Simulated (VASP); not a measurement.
# TiAl3 (Cmmm) in VASP: further runs, part 2 of 2

VASP 6.6.1. The steps go on from the part before.

**3. Single point, LDA (atoms displaced along a vibrational mode)**

File INCAR:

```
PREC = Accurate ; ENCUT = 550
EDIFF = 1E-6 ; ISMEAR = 0
SIGMA = 0.15 ; LREAL = F
LASPH = T ; NELM = 300
ALGO = All ; ISIF = 2
LWAVE = F ; LCHARG = F
GGA = CA ; NBANDS = 31
GGA_COMPAT = F ; ISEARCH = 1
KPAR = 4
```

File KPOINTS:

```
Automatic mesh
0
Gamma
  10 8 8
```

File POSCAR:

```
TiAl3
1.0
   -3.9105245017      0.0000000000      0.0000000000
    0.0000000000      3.9105245017      3.9105245017
    0.0000000000      3.9105245017     -3.9105245017
Ti Al
2 6
Direct
    0.0000000000      0.4899501972      0.4899501972
    0.0000000000      0.0100498028      0.0100498028
    0.5000000000      0.7500000000      0.7500000000
    0.5000000000      0.2500000000      0.2500000000
    0.5000000000      0.7500000000      0.2500000000
    0.5000000000      0.2500000000      0.7500000000
    0.0000000000      0.5067670287     -0.0067670287
    0.0000000000     -0.0067670287      0.5067670287
```

Potentials or basis: VASP PAW LDA potentials, release 64 (Ti_sv, Al).

On the command line:

```sh
$ cat potpaw_LDA.64/Ti_sv/POTCAR potpaw_LDA.64/Al/POTCAR > POTCAR
$ mpirun -np 4 vasp_std > vasp.out
```

OUTCAR:

```text
PREC = Accurate
   ENCUT = 550
   EDIFF = 1E-6
   ISMEAR = 0
   LREAL = F
   LASPH = T
   NELM = 300
   ISIF = 2
   GGA = CA

 ion  position               nearest neighbor table
   1  0.000  0.490  0.490-   4 2.71   4 2.71   8 2.75   7 2.75   6 2.77   5 2.77   5 2.77   6 2.77
                             8 2.78   7 2.78   3 2.82   3 2.82
   2  0.000  0.010  0.010-   4 2.71   4 2.71   8 2.75   7 2.75   6 2.77   5 2.77   5 2.77   6 2.77
                             7 2.78   8 2.78   3 2.82   3 2.82
   3  0.500  0.750  0.750-   7 2.73   8 2.73   7 2.73   8 2.73   5 2.77   6 2.77   5 2.77   6 2.77
                             1 2.82   2 2.82   1 2.82   2 2.82
   4  0.500  0.250  0.250-   1 2.71   2 2.71   1 2.71   2 2.71   6 2.77   5 2.77   5 2.77   6 2.77
                             7 2.80   8 2.80   7 2.80   8 2.80
   5  0.500  0.750  0.250-   3 2.77   4 2.77   3 2.77   4 2.77   7 2.77   8 2.77   7 2.77   8 2.77
                             1 2.77   2 2.77   1 2.77   2 2.77
   6  0.500  0.250  0.750-   3 2.77   4 2.77   4 2.77   3 2.77   7 2.77   8 2.77   7 2.77   8 2.77
                             1 2.77   2 2.77   1 2.77   2 2.77
   7  0.000  0.507  0.993-   3 2.73   3 2.73   1 2.75   2 2.75   6 2.77   5 2.77   5 2.77   6 2.77
                             1 2.78   2 2.78   4 2.80   4 2.80
   8  0.000  0.993  0.507-   3 2.73   3 2.73   1 2.75   2 2.75   6 2.77   5 2.77   5 2.77   6 2.77
                             1 2.78   2 2.78   4 2.80   4 2.80

  LATTYP: Found a simple tetragonal cell.
[... 208 lines left out ...]
      2     -46.9096      2.00000
      3     -23.6360      2.00000
      4     -23.6305      2.00000
      5     -23.6148      2.00000
      6     -23.6145      2.00000
[... 805 lines left out ...]
     30      12.1646      0.00000
     31      12.5602      0.00000

 [... further k-points ...]
[... 5 lines left out ...]
  --------------------------------------------------------------------------------------
  -------------------------------------------------------------------------------------
  Total        0.1786864      0.5770257      0.1281147      0.0000000      0.0000000      0.0000000
  in kB        2.3936851      7.7298434      1.7162266      0.0000000      0.0000000      0.0000000
  external PRESSURE =       3.9465850 kB  Pullay stress =       0.0000000 kB

 VOLUME and BASIS-vectors are now :
 -----------------------------------------------------------------------------
  energy-cutoff  :      550.00
  volume of cell :      119.60
      direct lattice vectors                 reciprocal lattice vectors
    -3.910524502  0.000000000  0.000000000    -0.255720172  0.000000000  0.000000000
     0.000000000  3.910524502  3.910524502     0.000000000  0.127860086  0.127860086
     0.000000000  3.910524502 -3.910524502     0.000000000  0.127860086 -0.127860086

 POSITION                                       TOTAL-FORCE (eV/Angst)
 -----------------------------------------------------------------------------------
      0.00000      3.83192      0.00000         0.000000      0.433969      0.000000
      0.00000      0.07860      0.00000         0.000000     -0.433969      0.000000
     -1.95526      5.86579      0.00000         0.000000     -0.000000      0.000000
     -1.95526      1.95526      0.00000         0.000000     -0.000000      0.000000
     -1.95526      3.91052      1.95526         0.000000     -0.000000      0.000000
     -1.95526      3.91052     -1.95526         0.000000     -0.000000      0.000000
      0.00000      5.86579     -1.90234         0.000000     -0.000000     -0.156452
      0.00000      5.86579      1.90234         0.000000     -0.000000      0.156452
 -----------------------------------------------------------------------------------
    total drift:                               -0.000000      0.000000     -0.000000

  FREE ENERGIE OF THE ION-ELECTRON SYSTEM (eV)
  ---------------------------------------------------
  free  energy   TOTEN  =       -45.3825951629 eV

  energy  without entropy=      -45.3324146155  energy(sigma->0) =      -45.35750489
```

It took 81 s on 4 MPI ranks of Intel Xeon 6975P-C (Granite Rapids), shared host; peak memory 0.89 GiB.

What came out:

- Free energy: -45.3826 eV
- Pressure: 0.4 GPa
- Largest force: 0.434 eV/Å
- Band gap on the k mesh: zero (bands 21 and 22 overlap by 1.01 eV)

Forces on the atoms (eV/Å):
```
Ti   0.000  0.434  0.000
Ti   0.000 -0.434  0.000
Al   0.000  0.000  0.000
Al   0.000  0.000  0.000
Al   0.000  0.000  0.000
Al   0.000  0.000  0.000
Al   0.000  0.000 -0.156
Al   0.000  0.000  0.156
```

Caveat: the cell differs from its parent crystal (atoms displaced along a vibrational mode).

**4. Single point, LDA (atoms displaced along a vibrational mode)**

File INCAR:

```
SYSTEM = TiAl3
ALGO     = All            ! electronic algorithm
EDIFF    = 1E-6           ! SCF threshold, eV
ENCUT    = 550            ! plane-wave cutoff, eV
GGA      = CA             ! functional
GGA_COMPAT= .False.      
ISEARCH  = 1            
ISIF     = 2              ! what is computed and relaxed
ISMEAR   = 0              ! smearing method
KPAR     = 4            
LASPH    = .True.         ! aspherical terms in the spheres
LCHARG   = .False.        ! write CHGCAR
LREAL    = .False.        ! projectors in reciprocal space
LWAVE    = .False.        ! write WAVECAR
NBANDS   = 31             ! bands
NELM     = 300            ! most SCF steps
PREC     = Accurate       ! precision mode
SIGMA    = 0.15           ! smearing width, eV
```

File KPOINTS:

```
k-points
0
Gamma
  10 8 8
  0 0 0
```

File POSCAR:

```
TiAl3
1.0
   -3.9105245017      0.0000000000      0.0000000000
    0.0000000000      3.9105245017      3.9105245017
    0.0000000000      3.9105245017     -3.9105245017
Ti Al
2 6
Direct
    0.0000000000      0.4832503287      0.4832503287
    0.0000000000      0.0167496713      0.0167496713
    0.5000000000      0.7500000000      0.7500000000
    0.5000000000      0.2500000000      0.2500000000
    0.5000000000      0.7500000000      0.2500000000
    0.5000000000      0.2500000000      0.7500000000
    0.0000000000      0.5112783812     -0.0112783812
    0.0000000000     -0.0112783812      0.5112783812
```

Potentials or basis: VASP PAW LDA potentials, release 64 (Ti_sv, Al).

On the command line:

```sh
$ cat potpaw_LDA.64/Ti_sv/POTCAR potpaw_LDA.64/Al/POTCAR > POTCAR
$ mpirun -np 4 vasp_std > vasp.out
```

OUTCAR:

```text
SYSTEM = TiAl3
   EDIFF = 1E-6
   ENCUT = 550
   GGA = CA
   ISIF = 2
   ISMEAR = 0
   LASPH = .True.
   LREAL = .False.
   NELM = 300
   PREC = Accurate

 ion  position               nearest neighbor table
   1  0.000  0.483  0.483-   4 2.67   4 2.67   8 2.74   7 2.74   6 2.77   5 2.77   5 2.77   6 2.77
                             8 2.80   7 2.80   3 2.86   3 2.86
   2  0.000  0.017  0.017-   4 2.67   4 2.67   8 2.74   7 2.74   6 2.77   5 2.77   5 2.77   6 2.77
                             7 2.80   8 2.80   3 2.86   3 2.86
   3  0.500  0.750  0.750-   7 2.70   8 2.70   7 2.70   8 2.70   5 2.77   6 2.77   5 2.77   6 2.77
                             1 2.86   2 2.86   1 2.86   2 2.86
[... 1042 lines left out ...]
  in kB        5.0243308     15.7343494     -0.4720855      0.0000000      0.0000000      0.0000000
  external PRESSURE =       6.7621982 kB  Pullay stress =       0.0000000 kB

 VOLUME and BASIS-vectors are now :
 -----------------------------------------------------------------------------
  energy-cutoff  :      550.00
  volume of cell :      119.60
      direct lattice vectors                 reciprocal lattice vectors
    -3.910524502  0.000000000  0.000000000    -0.255720172  0.000000000  0.000000000
     0.000000000  3.910524502  3.910524502     0.000000000  0.127860086  0.127860086
     0.000000000  3.910524502 -3.910524502     0.000000000  0.127860086 -0.127860086

 POSITION                                       TOTAL-FORCE (eV/Angst)
 -----------------------------------------------------------------------------------
      0.00000      3.77952      0.00000         0.000000      0.707410      0.000000
      0.00000      0.13100      0.00000         0.000000     -0.707410      0.000000
     -1.95526      5.86579      0.00000         0.000000      0.000000      0.000000
     -1.95526      1.95526      0.00000         0.000000      0.000000      0.000000
     -1.95526      3.91052      1.95526         0.000000     -0.000000      0.000000
     -1.95526      3.91052     -1.95526         0.000000     -0.000000     -0.000000
      0.00000      5.86579     -1.86705         0.000000      0.000000     -0.234842
      0.00000      5.86579      1.86705         0.000000      0.000000      0.234842
 -----------------------------------------------------------------------------------
    total drift:                               -0.000000     -0.000000     -0.000000

  FREE ENERGIE OF THE ION-ELECTRON SYSTEM (eV)
  ---------------------------------------------------
  free  energy   TOTEN  =       -45.3086334934 eV

  energy  without entropy=      -45.2570596037  energy(sigma->0) =      -45.28284655
```

Run time: 80 s. Hardware: 4 MPI ranks of Intel Xeon 6975P-C (Granite Rapids), shared host; peak memory 0.89 GiB.

Results:

- Free energy: -45.3086 eV
- Pressure: 0.7 GPa
- Largest force: 0.707 eV/Å
- Band gap on the k mesh: zero (bands 21 and 22 overlap by 0.90 eV)

Forces on the atoms (eV/Å):
```
Ti   0.000  0.707  0.000
Ti   0.000 -0.707  0.000
Al   0.000  0.000  0.000
Al   0.000  0.000  0.000
Al   0.000  0.000  0.000
Al   0.000  0.000  0.000
Al   0.000  0.000 -0.235
Al   0.000  0.000  0.235
```

Caveat: the cell differs from its parent crystal (atoms displaced along a vibrational mode).

**5. Overview**

| cell | gap on the mesh (eV) | pressure (GPa) | largest force (eV/Å) |
| --- | --- | --- | --- |
| as given, atomic positions A | none | 0.5 | 0.57 |
| as given, atomic positions B | none | 0.4 | 0.43 |
| as given, atomic positions C | none | 0.7 | 0.71 |

Alike in all rows: task single point; level LDA; potentials or basis VASP PAW LDA potentials, release 64 (Ti_sv, Al); no spin polarisation; k mesh 10 × 8 × 8; cutoff (eV) 550; smearing gaussian 0.15 eV.

Absolute energies hang on the potentials; compare differences alone.
